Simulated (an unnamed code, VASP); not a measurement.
## NaF: VASP beside the unnamed code

The input INCAR:

```
PREC = Accurate
ENCUT = 600
EDIFF = 1E-7
ISMEAR = 0
SIGMA = 0.02
LREAL = F
LASPH = T
NELM = 120
ALGO = Normal
ISIF = 3
LWAVE = F
LCHARG = F
GGA = CA
IBRION = 2
NSW = 100
EDIFFG = -0.002
GGA_COMPAT = F
NELMIN = 4
```

Contents of KPOINTS:

```
regular mesh
0
Gamma
  10 10 10
```

POSCAR

```
NaF
1.0
    0.0000000000      2.2511321385      2.2511321385
    2.2511321385      0.0000000000      2.2511321385
    2.2511321385      2.2511321385      0.0000000000
Na F
1 1
Direct
    0.0000000000      0.0000000000      0.0000000000
    0.5000000000      0.5000000000      0.5000000000
```

Input for the unnamed code:

```yaml
crystal:
  lattice:
    - [0.0, 2.2511321385, 2.2511321385]
    - [2.2511321385, 0.0, 2.2511321385]
    - [2.2511321385, 2.2511321385, 0.0]
  atoms:
    - { symbol: Na, position: [0.0, 0.0, 0.0] }
    - { symbol: F, position: [0.5, 0.5, 0.5] }
basis:
  ecutwfc: 420
kpoints:
  mp_grid: { grid: [10, 10, 10] }
hamiltonian:
  xc: lda
  pseudopotentials: { kind: paw, paw: { folder: soft_1 } }
scf:
  occupations: { method: gaussian, width: 0.02 }
output:
  forces: true
  stress: true
  eigenvalues: true
  write_density: true
  write_potential: true
  elf: true
  volumetric_format: npy
relax:
  adjacent_minimum: "off"
  f_tol: 0.002
  max_steps: 80
  cell: { stress_tol: 0.02 }
```

Alike in both runs: task relaxation of cell and atoms; functional LDA; k mesh 10 × 10 × 10; occupations gaussian, width 0.02 eV; no spin polarisation.

|  | VASP | unnamed code |
| --- | --- | --- |
| version | VASP 6.6.1 | unnamed code |
| potentials or method | VASP PAW LDA potentials, release 64 (Na_pv, F), cutoff 600 eV | scalar-relativistic, plane waves, PAW |
| valence electrons in the cell | 14 | 16 |

|  | VASP | unnamed code | unnamed code less VASP |
| --- | --- | --- | --- |
| gap on the k mesh at the Fermi level, each at its own relaxed structure (eV) | 6.45 | 6.46 | +0.011 |
| relaxed volume (Å³/atom) | 11.39 | 11.41 | +0.015 |
| relaxed cell length with the largest relative difference (Å) | 3.182 | 3.184 | +0.0014 |

LDA's correlation is that of Perdew and Zunger in VASP and of Perdew and Wang (1992) in the unnamed code. VASP's potentials hold 14 valence electrons a cell and the unnamed code's 16, so a difference there can come from the potentials and not from the codes.

Cost of the runs:

- unnamed code: 1 s of wall time on 4 threads of an Arm Neoverse V1, started by `dft run input.yaml --threads 4 --pin off --max-ram 12288MiB --backend cpu --events-out ev --progress --plain --runs-dir out`.

Each run was timed once on a host shared with other jobs, which can slow it. The unnamed code's time covers its whole relaxation, of 2 steps. The unnamed code was a development build. These times show the scale of the cost.
